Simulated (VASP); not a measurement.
# Al18H in VASP: notebook

Runs on Al18H. Level: PBE. Tasks: single point, relaxation of the atoms.

All numbers are computed with VASP 6.6.1; they aren't measurements. Logs are shortened: lines on timing, memory, paths and dates and some standing lists are left out, and cuts for length are marked.

### 1 The cell of the first run

The cell holds a slab with vacuum, 19 atoms: a = 5.707 Å, b = 9.806 Å, c = 20.290 Å, α = 90.00°, β = 90.00°, γ = 98.37°.

### 2 Single point, PBE

Input file INCAR:

```
SYSTEM = Al18H
ALGO     = Normal         ! electronic algorithm
DIPOL    = 0.5 0.5 0.325
EDIFF    = 1E-7           ! SCF threshold, eV
ENCUT    = 520            ! plane-wave cutoff, eV
GGA      = PE             ! functional
IDIPOL   = 3            
ISIF     = 2              ! what is computed and relaxed
ISMEAR   = 0              ! smearing method
LASPH    = .TRUE.         ! aspherical terms in the spheres
LCHARG   = .FALSE.        ! write CHGCAR
LDIPOL   = .TRUE.       
LREAL    = Auto         
LWAVE    = .FALSE.        ! write WAVECAR
NBANDS   = 42             ! bands
NELM     = 80             ! most SCF steps
PREC     = Accurate       ! precision mode
SIGMA    = 0.1            ! smearing width, eV
```

Input file KPOINTS:

```
k-points
0
G
  5 3 1
  0 0 0
```

Input file POSCAR:

```
Al18H
1.0
    5.7070863110      0.0000000000      0.0000000000
   -1.4267715777      9.7014842373      0.0000000000
    0.0000000000      0.0000000000     20.2903703481
Al H
18 1
Direct
    0.2662216041      0.0648864163      0.1971378507
    0.7662216041      0.0648864163      0.1971378507
    0.3354806058      0.3419224231      0.2462112388
    0.8354806058      0.3419224231      0.2462112388
    0.1493324061      0.5973296244      0.2560259164
    0.6493324061      0.5973296244      0.2560259164
    0.4631842064      0.8527368258      0.2658405941
    0.9631842064      0.8527368258      0.2658405941
    0.0319772070      0.1277109165      0.3154271774
    0.5319772070      0.1277109165      0.3154271774
    0.0997917582      0.4042231291      0.3707799915
    0.5997917582      0.4042231291      0.3707799915
    0.4144000518      0.6596656508      0.3785021759
    0.9144000518      0.6596656508      0.3785021759
    0.2263076905      0.9110819252      0.3874246333
    0.7263076905      0.9110819252      0.3874246333
    0.2962427210      0.1814071991      0.4332286793
    0.7962427210      0.1814071991      0.4332286793
    0.2962427210      0.9314071991      0.4657946363
```

Potentials or basis: VASP PAW PBE potentials, release 64 (Al, H).

Run with:

```
$ cat potpaw_PBE.64/Al/POTCAR potpaw_PBE.64/H/POTCAR > POTCAR
$ mpirun -np 1 vasp_std > vasp.out
```

OUTCAR:

```text
SYSTEM = Al18H
   EDIFF = 1E-7
   ENCUT = 520
   GGA = PE
   ISIF = 2
   ISMEAR = 0
   LASPH = .TRUE.
   LREAL = Auto
   NELM = 80
   PREC = Accurate

 ion  position               nearest neighbor table
   1  0.266  0.065  0.197-   2 2.85   2 2.85   9 2.86  10 2.86   3 2.87   7 2.87   8 2.87
   2  0.766  0.065  0.197-   1 2.85   1 2.85  10 2.86   9 2.86   4 2.87   8 2.87   7 2.87
   3  0.335  0.342  0.246-   4 2.85   4 2.85   6 2.87   5 2.87   1 2.87   9 2.89  10 2.89  12 2.96
                            11 2.97
   4  0.835  0.342  0.246-   3 2.85   3 2.85   5 2.87   6 2.87   2 2.87  10 2.89   9 2.89  11 2.96
                            12 2.97
   5  0.149  0.597  0.256-   6 2.85   6 2.85   4 2.87   3 2.87   7 2.87   8 2.87  13 2.93  14 2.93
                            11 2.99
   6  0.649  0.597  0.256-   5 2.85   5 2.85   3 2.87   4 2.87   8 2.87   7 2.87  14 2.93  13 2.93
                            12 2.99
   7  0.463  0.853  0.266-  10 2.85   8 2.85   8 2.85   1 2.87   2 2.87   5 2.87   6 2.87  16 2.90
                            15 2.91  13 2.96
   8  0.963  0.853  0.266-   9 2.85   7 2.85   7 2.85   2 2.87   1 2.87   6 2.87   5 2.87  15 2.90
                            16 2.91  14 2.96
   9  0.032  0.128  0.315-  18 2.83  17 2.83   8 2.85  10 2.85  10 2.85   1 2.86   2 2.86   3 2.89
                             4 2.89  11 2.91  15 2.93  16 2.93
  10  0.532  0.128  0.315-  17 2.83  18 2.83   7 2.85   9 2.85   9 2.85   2 2.86   1 2.86   4 2.89
                             3 2.89  12 2.91  16 2.93  15 2.93
  11  0.100  0.404  0.371-  12 2.85  12 2.85  14 2.86  13 2.87  18 2.88  17 2.89   9 2.91   4 2.96
                             3 2.97   5 2.99
  12  0.600  0.404  0.371-  11 2.85  11 2.85  13 2.86  14 2.87  17 2.88  18 2.89  10 2.91   3 2.96
                             4 2.97   6 2.99
  13  0.414  0.660  0.379-  16 2.83  15 2.83  14 2.85  14 2.85  12 2.86  11 2.87   5 2.93   6 2.93
                             7 2.96
  14  0.914  0.660  0.379-  15 2.83  16 2.83  13 2.85  13 2.85  11 2.86  12 2.87   6 2.93   5 2.93
                             8 2.96
  15  0.226  0.911  0.387-  19 1.64  17 2.78  14 2.83  13 2.83  16 2.85  16 2.85   8 2.90   7 2.91
                             9 2.93  10 2.93
  16  0.726  0.911  0.387-  18 2.78  13 2.83  14 2.83  15 2.85  15 2.85   7 2.90   8 2.91  10 2.93
                             9 2.93
  17  0.296  0.181  0.433-  15 2.78  10 2.83   9 2.83  18 2.85  18 2.85  12 2.88  11 2.89
  18  0.796  0.181  0.433-  16 2.78   9 2.83  10 2.83  17 2.85  17 2.85  11 2.88  12 2.89
  19  0.296  0.931  0.466-  15 1.64

  LATTYP: Found a simple monoclinic cell.
 ALAT       =     5.7070863110
 B/A-ratio  =     3.5552941102
 C/A-ratio  =     1.7181865164
 COS(beta)  =    -0.1455022476

  Lattice vectors:

 A1 = (   5.7070863110,   0.0000000000,   0.0000000000)
 A2 = (   0.0000000000,   0.0000000000, -20.2903703481)
 A3 = (  -1.4267715777,   9.7014842373,   0.0000000000)

Analysis of symmetry for initial positions (statically):
=====================================================================
 Subroutine PRICEL returns:
 Original cell was already a primitive cell.

 Routine SETGRP: Setting up the symmetry group for a
 simple monoclinic supercell.

 Subroutine GETGRP returns: Found  1 space group operations
 (whereof  1 operations were pure point group operations)
 out of a pool of  4 trial point group operations.

The static configuration has the point symmetry C_1 .

Analysis of symmetry for dynamics (positions and initial velocities):
=====================================================================
 Subroutine PRICEL returns:
 Original cell was already a primitive cell.

 Routine SETGRP: Setting up the symmetry group for a
 simple monoclinic supercell.

 Subroutine GETGRP returns: Found  1 space group operations
 (whereof  1 operations were pure point group operations)
 out of a pool of  4 trial point group operations.

The dynamic configuration has the point symmetry C_1 .

 Subroutine INISYM returns: Found  1 space group operations
[... 42 lines left out ...]
   IMIX   =      4    mixing-type and parameters
     AMIX     =   0.40;   BMIX     =  1.00
     AMIX_MAG =   1.60;   BMIX_MAG =  1.00
  volume/ion in A,a.u.               =      59.13       399.01
  Fermi-wavevector in a.u.,A,eV,Ry     =   0.598892  1.131741  4.880017  0.358671
  Thomas-Fermi vector in A             =   1.650167
   LORBIT       =      0    0 simple, 1 ext, 2 COOP (PROOUT), +10 PAW based schemes
   GGA     = PE    functional components
   LHFCALC =     F    Hartree Fock is set to
   AEXX    =    0.0000 exact exchange contribution
   IVDW    =     0    specifies the selected vdW correction
   LEPSILON=     F    determine dielectric tensor
   LRPA    =     F    only Hartree local field effects (RPA)
 non-spin polarized calculation
 Gauss-broadening in eV      SIGMA  =   0.10
  energy-cutoff  :      520.00
  volume of cell :     1123.42
 maximum number of plane-waves:     30284
   NGX = 21   NGY = 37   NGZ = 75

 dipolmoment           0.000000      0.000000     -0.117615 electrons x Angstroem

 number of electron      55.0000000 magnetization

 dipolmoment           0.000000      0.000000      0.027384 electrons x Angstroem

 Free energy of the ion-electron system (eV)
  ---------------------------------------------------
  ext. energy  EPLUGINS =         0.00000000
  ---------------------------------------------------
  free energy    TOTEN  =       -64.22189074 eV

  energy without entropy =      -64.17152836  energy(sigma->0) =      -64.19670955

 E-fermi :  -0.9085     XC(G=0):  -3.7176

 val. band max:       -0.9106188259   @ k =   0.4000   0.0000   0.0000
 cond. band min:      -0.9050617937   @ k =   0.2000   0.3333   0.0000
 fundamental gap:      0.0055570322
 Fermi energy:        -0.9085038620

 k-point     1 :       0.0000    0.0000    0.0000
  band No.  band energies     occupation
      1     -10.9861      2.00000
      2      -9.4257      2.00000
      3      -9.3444      2.00000
      4      -8.7822      2.00000
      5      -7.0016      2.00000
      6      -6.8550      2.00000
[... 31 lines left out ...]
     38       1.1065      0.00000
     39       1.1715      0.00000
[... 292 lines left out ...]
     38       1.1867      0.00000
     39       1.3133      0.00000
 [bands above 39 left out]

------------------------ aborting loop because EDIFF is reached ----------------------------------------

 vacuum level on the upper side and lower side of the slab       (xc-potential included)         0.009        -0.085

  FORCE on cell =-STRESS in cart. coord.  units (eV):
  Direction    XX          YY          ZZ          XY          YZ          ZX
  --------------------------------------------------------------------------------------
  -------------------------------------------------------------------------------------
  Total      -12.2149474    -11.3327676     -0.2126926     -0.3023914      0.1689501      0.2144458
  in kB      -17.4204587    -16.1623299     -0.3033335     -0.4312583      0.2409497      0.3058339
  external PRESSURE =     -11.2953740 kB  Pullay stress =       0.0000000 kB

 VOLUME and BASIS-vectors are now :
 -----------------------------------------------------------------------------
  energy-cutoff  :      520.00
  volume of cell :     1123.42
      direct lattice vectors                 reciprocal lattice vectors
     5.707086311  0.000000000  0.000000000     0.175220760  0.025769253  0.000000000
    -1.426771578  9.701484237  0.000000000     0.000000000  0.103077011  0.000000000
     0.000000000  0.000000000 20.290370348     0.000000000  0.000000000  0.049284463

 POSITION                                       TOTAL-FORCE (eV/Angst)
 -----------------------------------------------------------------------------------
      1.42677      0.62949      4.00000        -0.025217      0.184456      0.053754
      4.28031      0.62949      4.00000        -0.020837      0.110522      0.063825
      1.42677      3.31715      4.99572        -0.017907      0.050219      0.074774
      4.28031      3.31715      4.99572         0.008235      0.139279     -0.006864
      0.00000      5.79498      5.19486         0.024106     -0.183784     -0.025851
      2.85354      5.79498      5.19486        -0.033161     -0.022654      0.003270
[... 11 lines left out ...]
      4.28540      1.75992      8.79037         0.096981      0.037589      0.056885
      0.36178      9.03603      9.45115        -0.050083      0.278425     -0.001521
 -----------------------------------------------------------------------------------
    total drift:                               -0.011702     -0.028871     -0.014584

  FREE ENERGIE OF THE ION-ELECTRON SYSTEM (eV)
  ---------------------------------------------------
  free  energy   TOTEN  =       -64.2218907376 eV

  energy  without entropy=      -64.1715283576  energy(sigma->0) =      -64.19670955

 vacuum level on the upper side and lower side of the slab         3.344         3.244
```

Wall time 17 min (1 thread of Intel Xeon 6975P-C (Granite Rapids), shared host); peak memory 1.1 GiB.

Results:

```yaml
Free_energy: -64.2219 eV
Largest_force: 0.283 eV/Å
Band_gap_on_the_k_mesh: zero (an odd number of electrons rules out a gap without spin polarisation)
```

Forces in eV/Å, atoms in the order of the input:
```
Al  -0.025  0.184  0.054
Al  -0.021  0.111  0.064
Al  -0.018  0.050  0.075
Al   0.008  0.139 -0.007
Al   0.024 -0.184 -0.026
Al  -0.033 -0.023  0.003
Al   0.074 -0.108 -0.014
Al  -0.098 -0.105 -0.134
Al   0.060 -0.029  0.054
Al  -0.011 -0.085  0.081
Al  -0.061  0.003 -0.062
Al   0.041  0.032 -0.030
Al   0.011 -0.126 -0.053
Al  -0.015 -0.052 -0.047
Al  -0.057 -0.239 -0.118
Al   0.101 -0.039 -0.074
Al  -0.027  0.154  0.180
Al   0.097  0.038  0.057
H   -0.050  0.278 -0.002
```

(Part 1 of 2 ends here.)

The gap in the log of VASP goes by the Fermi energy; the results here count the filled bands.